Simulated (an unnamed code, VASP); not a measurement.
## HgTe: VASP beside the unnamed code

```
Hg Te
1.0
     2.96643   -3.47839    0.00000
     2.96643    3.47839    0.00000
     0.00000    0.00000    5.87818
Hg Te
2 2
Direct
  0.34543 0.68154 0.75000
  0.66806 0.33194 0.25000
  0.77075 0.22925 0.75000
  0.22925 0.77075 0.25000
```

Alike in both runs: task single point; functional PBE; k mesh 10 × 10 × 8; occupations gaussian, width 0.15 eV; no spin polarisation.

```csv
,VASP,unnamed code
version,VASP 6.6.1,unnamed code
potentials or method,"VASP PAW PBE potentials, release 64 (Hg, Te), cutoff 520 eV","scalar-relativistic, plane waves, PAW"
valence electrons in the cell,36,72
```

|  | VASP | unnamed code | unnamed code less VASP |
| --- | --- | --- | --- |
| gap on the k mesh at the Fermi level (eV) | none | none | - |
| pressure (GPa) | 0.2 | 0.1 | -0.09 |
| traceless stress, the component that is largest in VASP (GPa) | 0.15 | 0.14 | -0.013 |
| rms of the force components (eV/Å) | 0.090 | 0.089 | -0.0015 |

Atom by atom the forces differ by 0.005 eV/Å (rms over components). A gap of «none» marks a metal or a gap that the smearing closes. With one functional, cell and mesh, what is left measures potentials, basis and numerics. VASP's potentials hold 36 valence electrons a cell and the unnamed code's 72, so a difference there can come from the potentials and not from the codes.

Neither program's run includes spin-orbit coupling.

How long it took:

|  | VASP | unnamed code |
| --- | --- | --- |
| wall time | not given | 37 s |
| run on | 1 core | 1 thread |
| processor | Intel Xeon 6975P-C | AMD EPYC 9R45 (Zen 5) |
| launch command | `mpirun -np 1 vasp_std > vasp.out` | `dft run input.yaml --threads 1 --pin off --max-ram 2560MiB --backend cpu --events-out ev --progress --plain --runs-dir out` |

Each time is that of a single run on a host shared with other jobs, which can slow it. A time includes anything else that the run computed. The unnamed code was a development build.
